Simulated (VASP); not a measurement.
# WS2 (P6_3/mmc) in VASP: notebook

The runs below take WS2 through single point, relaxation of cell and atoms, with PBEsol.

Everything below comes from runs of VASP 6.6.1. Logs are shortened: lines on timing, memory, paths and dates and some standing lists are left out, and cuts for length are marked.

## 1. The cell of the first run

Symmetry: P6_3/mmc, No. 194, hexagonal system. Conventional cell: a = 3.146 Å, b = 3.146 Å, c = 12.708 Å, α = 90.00°, β = 90.00°, γ = 120.00°. W (site symmetry -6m2) has 6 S at 2.40 Å and 6 W at 3.15 Å within 3.2 Å. Within 3.2 Å of S (site symmetry 3m) lie 3 W at 2.40 Å and 7 S at 3.14 to 3.15 Å.

## 2. Single point, PBEsol

File INCAR:

```
PREC = Accurate
ENCUT = 520
EDIFF = 1E-6
ISMEAR = 0
SIGMA = 0.02
LREAL = F
LASPH = T
NELM = 80
ALGO = Normal
ISIF = 2
LWAVE = F
LCHARG = F
GGA = PS
NBANDS = 35
```

File KPOINTS:

```
regular mesh
0
Gamma
  12 12 2
```

File POSCAR:

```
WS2
1.0
    3.1463183256      0.0000000029      0.0000000000
   -1.5731591653      2.7247915969      0.0000000000
    0.0000000000      0.0000000000     12.7077699758
W S
2 4
Direct
    0.3333333333      0.6666666667      0.2500000000
    0.6666666667      0.3333333333      0.7500000000
    0.3333333333      0.6666666667      0.6266423450
    0.6666666667      0.3333333333      0.1266423450
    0.3333333333      0.6666666667      0.8733576550
    0.6666666667      0.3333333333      0.3733576550
```

Potentials or basis: VASP PAW PBE potentials, release 64 (W_sv, S).

On the command line:

```sh
cat potpaw_PBE.64/W_sv/POTCAR potpaw_PBE.64/S/POTCAR > POTCAR
mpirun -np 1 vasp_std > vasp.out
```

OUTCAR:

```text
PREC = Accurate
   ENCUT = 520
   EDIFF = 1E-6
   ISMEAR = 0
   LREAL = F
   LASPH = T
   NELM = 80
   ISIF = 2
   GGA = PS

 ion  position               nearest neighbor table
   1  0.333  0.667  0.250-   4 2.40   6 2.40   4 2.40   6 2.40   4 2.40   6 2.40
   2  0.667  0.333  0.750-   3 2.40   5 2.40   3 2.40   5 2.40   3 2.40   5 2.40
   3  0.333  0.667  0.627-   2 2.40   2 2.40   2 2.40
   4  0.667  0.333  0.127-   1 2.40   1 2.40   1 2.40
   5  0.333  0.667  0.873-   2 2.40   2 2.40   2 2.40
   6  0.667  0.333  0.373-   1 2.40   1 2.40   1 2.40

  LATTYP: Found a hexagonal cell.
 ALAT       =     3.1463183256
 C/A-ratio  =     4.0389333375

  Lattice vectors:

 A1 = (   3.1463183256,   0.0000000029,   0.0000000000)
 A2 = (  -1.5731591653,   2.7247915969,   0.0000000000)
 A3 = (   0.0000000000,   0.0000000000,  12.7077699758)

Analysis of symmetry for initial positions (statically):
=====================================================================
 Subroutine PRICEL returns:
 Original cell was already a primitive cell.

 Routine SETGRP: Setting up the symmetry group for a
 hexagonal supercell.

 Subroutine GETGRP returns: Found 24 space group operations
 (whereof 12 operations were pure point group operations)
 out of a pool of 24 trial point group operations.

The static configuration has the point symmetry D_3d.
 The point group associated with its full space group is D_6h.

Analysis of symmetry for dynamics (positions and initial velocities):
=====================================================================
 Subroutine PRICEL returns:
 Original cell was already a primitive cell.

 Routine SETGRP: Setting up the symmetry group for a
 hexagonal supercell.

 Subroutine GETGRP returns: Found 24 space group operations
 (whereof 12 operations were pure point group operations)
 out of a pool of 24 trial point group operations.

The dynamic configuration has the point symmetry D_3d.
 The point group associated with its full space group is D_6h.

 Subroutine INISYM returns: Found 24 space group operations
 (whereof 12 operations are pure point group operations),
 and found     1 'primitive' translations

----------------------------------------------------------------------------------------

                                     Primitive cell

  volume of cell :     108.9445

  direct lattice vectors                    reciprocal lattice vectors
     3.146318326  0.000000003  0.000000000     0.317831794  0.183500272  0.000000000
    -1.573159165  2.724791597  0.000000000    -0.000000000  0.367000544  0.000000000
     0.000000000  0.000000000 12.707769976     0.000000000  0.000000000  0.078692013

  length of vectors
     3.146318326  3.146318326 12.707769976     0.367000544  0.367000544  0.078692013

  position of ions in fractional coordinates (direct lattice)
     0.333333333  0.666666667  0.250000000
     0.666666667  0.333333333  0.750000000
     0.333333333  0.666666667  0.626642345
     0.666666667  0.333333333  0.126642345
     0.333333333  0.666666667  0.873357655
     0.666666667  0.333333333  0.373357655

  ion indices of the primitive-cell ions
   primitive index   ion index
                 1           1
                 2           2
                 3           3
                 4           4
                 5           5
                 6           6

----------------------------------------------------------------------------------------

 KPOINTS: regular mesh

Automatic generation of k-mesh.
 Grid dimensions read from file:
 generate k-points for:   12   12    2

 Generating k-lattice:

  Cartesian coordinates                     Fractional coordinates (reciprocal lattice)
     0.026485983  0.015291689  0.000000000     0.083333333  0.000000000  0.000000000
    -0.000000000  0.030583379  0.000000000     0.000000000  0.083333333  0.000000000
     0.000000000  0.000000000  0.039346006     0.000000000  0.000000000  0.500000000

  Length of vectors
     0.030583379  0.030583379  0.039346006

  Shift w.r.t. Gamma in fractional coordinates (k-lattice)
     0.000000000  0.000000000  0.000000000

 Subroutine IBZKPT returns following result:
 ===========================================

 Found     38 irreducible k-points:

 Following reciprocal coordinates:
            Coordinates               Weight
  0.000000  0.000000  0.000000      1.000000
  0.083333  0.000000  0.000000      6.000000
  0.166667  0.000000  0.000000      6.000000
  0.250000  0.000000  0.000000      6.000000
  0.333333  0.000000  0.000000      6.000000
  0.416667 -0.000000  0.000000      6.000000
[... 16 lines left out ...]
  0.250000  0.000000  0.500000      6.000000
  0.333333  0.000000  0.500000      6.000000
 [... further k-points ...]
   k-points           NKPTS =     38   k-points in BZ     NKDIM =     38   number of bands    NBANDS=     35
   number of dos      NEDOS =    301   number of ions     NIONS =      6
   total plane-waves  NPLWV =  55296
   dimension x,y,z NGX =    24 NGY =   24 NGZ =   96
   dimension x,y,z NGXF=    48 NGYF=   48 NGZF=  192
   ions per type =               2   4
   NGX,Y,Z   is equivalent  to a cutoff of  12.68, 12.68, 12.56 a.u.
   NGXF,Y,Z  is equivalent  to a cutoff of  25.36, 25.36, 25.12 a.u.
 SYSTEM =  unknown system
   PREC   = accura    normal or accurate (medium, high low for compatibility)
   ISTART =      0    job   : 0-new  1-cont  2-samecut
   ICHARG =      2    charge: 1-file 2-atom 10-const
   ISPIN  =      1    spin polarized calculation?
   LNONCOLLINEAR =      F non collinear calculations
   LSORBIT =      F    spin-orbit coupling
   LASPH  =      T    aspherical Exc in radial PAW
   ENCUT  =  520.0 eV  38.22 Ry    6.18 a.u.   5.85  5.85 23.63*2*pi/ulx,y,z
   NELM   =     80;   NELMIN=  2; NELMDL= -5     # of ELM steps
   EDIFF  = 0.1E-05   stopping-criterion for ELM
   LREAL  =      F    real-space projection
   EDIFFG = 0.1E-04   stopping-criterion for IOM
   NSW    =      0    number of steps for IOM
   IBRION =     -1    ionic relax: 0-MD 1-quasi-New 2-CG
   NFREE  =      0    steps in history (QN), initial steepest desc. (CG)
   ISIF   =      2    stress and relaxation
   ISYM   =      2    0-nonsym 1-usesym 2-fastsym
   POTIM  = 0.5000    time-step for ionic-motion
   TEBEG  =    0.0;   TEEND  =   0.0 temperature during run
   PSTRESS=    0.0 pullay stress
   NELECT =      52.0000    total number of electrons
   NUPDOWN=      -1.0000    fix difference up-down
   EMIN   =  10.00;   EMAX   =-10.00  energy-range for DOS
   EFERMI =   0.00;   METHOD = LEGACY
   ISMEAR =     0;   SIGMA  =   0.02  broadening in eV -4-tet -1-fermi 0-gaus
   EFERMI_NEDOS =   21; number of points for ismear=-14 and -15
   IALGO  =     38    algorithm
   IMIX   =      4    mixing-type and parameters
     AMIX     =   0.40;   BMIX     =  1.00
     AMIX_MAG =   1.60;   BMIX_MAG =  1.00
  volume/ion in A,a.u.               =      18.16       122.53
  Fermi-wavevector in a.u.,A,eV,Ry     =   1.279403  2.417722 22.271011  1.636873
  Thomas-Fermi vector in A             =   2.411891
   LORBIT       =      0    0 simple, 1 ext, 2 COOP (PROOUT), +10 PAW based schemes
   GGA     = PS    functional components
   LHFCALC =     F    Hartree Fock is set to
   AEXX    =    0.0000 exact exchange contribution
   IVDW    =     0    specifies the selected vdW correction
   LEPSILON=     F    determine dielectric tensor
   LRPA    =     F    only Hartree local field effects (RPA)
 non-spin polarized calculation
 Gauss-broadening in eV      SIGMA  =   0.02
  energy-cutoff  :      520.00
  volume of cell :      108.94
 maximum number of plane-waves:      2962
 NGX is ok and might be reduce to    24
   NGX = 11   NGY = 11   NGZ = 47

 number of electron      51.9999989 magnetization

 Free energy of the ion-electron system (eV)
  ---------------------------------------------------
  ext. energy  EPLUGINS =         0.00000000
  ---------------------------------------------------
  free energy    TOTEN  =       -50.55404055 eV

  energy without entropy =      -50.55404055  energy(sigma->0) =      -50.55404055

 E-fermi :   7.1424     XC(G=0): -10.9344

 val. band max:        6.9494295930   @ k =   0.0000   0.0000   0.0000
 cond. band min:       8.0692966953   @ k =   0.1667   0.1667   0.0000
 fundamental gap:      1.1198671022
 Fermi energy:         7.1424427226

 k-point     1 :       0.0000    0.0000    0.0000
  band No.  band energies     occupation
      1     -67.4686      2.00000
      2     -67.4685      2.00000
      3     -31.7464      2.00000
      4     -31.7463      2.00000
      5     -31.5525      2.00000
      6     -31.5525      2.00000
[... 27 lines left out ...]
     34       9.6527      0.00000
     35      11.8062      0.00000

 k-point     2 :       0.0833    0.0000    0.0000
  band No.  band energies     occupation
      1     -67.4672      2.00000
      2     -67.4672      2.00000
      3     -31.7416      2.00000
      4     -31.7416      2.00000
      5     -31.5786      2.00000
      6     -31.5786      2.00000
[... 27 lines left out ...]
     34       9.6608      0.00000
     35      12.3613      0.00000

 k-point     3 :       0.1667    0.0000    0.0000
  band No.  band energies     occupation
      1     -67.4635      2.00000
      2     -67.4635      2.00000
      3     -31.7287      2.00000
      4     -31.7287      2.00000
      5     -31.6494      2.00000
      6     -31.6493      2.00000
[... 27 lines left out ...]
     34      10.1979      0.00000
     35      13.4145      0.00000

 k-point     4 :       0.2500    0.0000    0.0000
  band No.  band energies     occupation
      1     -67.4585      2.00000
      2     -67.4585      2.00000
      3     -31.7446      2.00000
      4     -31.7446      2.00000
      5     -31.7110      2.00000
      6     -31.7110      2.00000
[... 27 lines left out ...]
     34      10.7576      0.00000
     35      13.7536      0.00000

 k-point     5 :       0.3333    0.0000    0.0000
  band No.  band energies     occupation
      1     -67.4536      2.00000
      2     -67.4535      2.00000
      3     -31.8384      2.00000
      4     -31.8384      2.00000
      5     -31.6932      2.00000
      6     -31.6932      2.00000
[... 638 lines left out ...]
 k-point    22 :       0.1667    0.0000    0.5000
  band No.  band energies     occupation
      1     -67.4635      2.00000
      2     -67.4635      2.00000
      3     -31.7287      2.00000
      4     -31.7287      2.00000
      5     -31.6493      2.00000
      6     -31.6493      2.00000
[... 27 lines left out ...]
     34      10.1554      0.00000
     35      13.5837      0.00000

 k-point    23 :       0.2500    0.0000    0.5000
  band No.  band energies     occupation
      1     -67.4585      2.00000
      2     -67.4585      2.00000
      3     -31.7446      2.00000
      4     -31.7446      2.00000
      5     -31.7110      2.00000
      6     -31.7110      2.00000
[... 27 lines left out ...]
     34      10.6723      0.00000
     35      13.7269      0.00000

 k-point    24 :       0.3333    0.0000    0.5000
  band No.  band energies     occupation
      1     -67.4536      2.00000
      2     -67.4536      2.00000
      3     -31.8384      2.00000
      4     -31.8384      2.00000
      5     -31.6932      2.00000
      6     -31.6932      2.00000
[... 27 lines left out ...]
     34      11.0348      0.00000
     35      13.0296      0.00000

 [... further k-points ...]

------------------------ aborting loop because EDIFF is reached ----------------------------------------

  FORCE on cell =-STRESS in cart. coord.  units (eV):
  Direction    XX          YY          ZZ          XY          YZ          ZX
  --------------------------------------------------------------------------------------
  -------------------------------------------------------------------------------------
  Total        0.0586019      0.0586019      0.0838204      0.0000000     -0.0000000      0.0000000
  in kB        0.8618214      0.8618214      1.2326929      0.0000000     -0.0000000      0.0000000
  external PRESSURE =       0.9854452 kB  Pullay stress =       0.0000000 kB

 VOLUME and BASIS-vectors are now :
 -----------------------------------------------------------------------------
  energy-cutoff  :      520.00
  volume of cell :      108.94
      direct lattice vectors                 reciprocal lattice vectors
     3.146318326  0.000000003  0.000000000     0.317831794  0.183500272  0.000000000
    -1.573159165  2.724791597  0.000000000    -0.000000000  0.367000544  0.000000000
     0.000000000  0.000000000 12.707769976     0.000000000  0.000000000  0.078692013

 POSITION                                       TOTAL-FORCE (eV/Angst)
 -----------------------------------------------------------------------------------
     -0.00000      1.81653      3.17694         0.000000     -0.000000      0.000000
      1.57316      0.90826      9.53083        -0.000000     -0.000000      0.000000
     -0.00000      1.81653      7.96323         0.000000      0.000000     -0.019447
      1.57316      0.90826      1.60934        -0.000000      0.000000     -0.019447
     -0.00000      1.81653     11.09843        -0.000000      0.000000      0.019447
      1.57316      0.90826      4.74454         0.000000      0.000000      0.019447
 -----------------------------------------------------------------------------------
    total drift:                                0.000000     -0.000000      0.000000

  FREE ENERGIE OF THE ION-ELECTRON SYSTEM (eV)
  ---------------------------------------------------
  free  energy   TOTEN  =       -50.5540405473 eV

  energy  without entropy=      -50.5540405473  energy(sigma->0) =      -50.55404055
```

It took 62 s on 1 thread of Intel Xeon 6975P-C (Granite Rapids), shared host; peak memory 0.28 GiB.

What came out:

- Free energy: -50.5540 eV
- Pressure: 0.1 GPa
- Largest force: 0.019 eV/Å
- Band gap on the k mesh: 1.12 eV (least direct gap 1.87 eV)

Forces on the atoms (eV/Å):
```
W    0.000  0.000  0.000
W    0.000  0.000  0.000
S    0.000  0.000 -0.019
S    0.000  0.000 -0.019
S    0.000  0.000  0.019
S    0.000  0.000  0.019
```

Caveat: the PAW data sets were made with another functional, which shifts forces and pressure a little; spin-orbit coupling is left out, which moves the levels of the heavy elements; this functional lacks dispersion, which binds the layers, so the pressure and a relaxed spacing across them are unreliable. A k mesh can miss the band edges.

(Continued in part 2 of 2.)
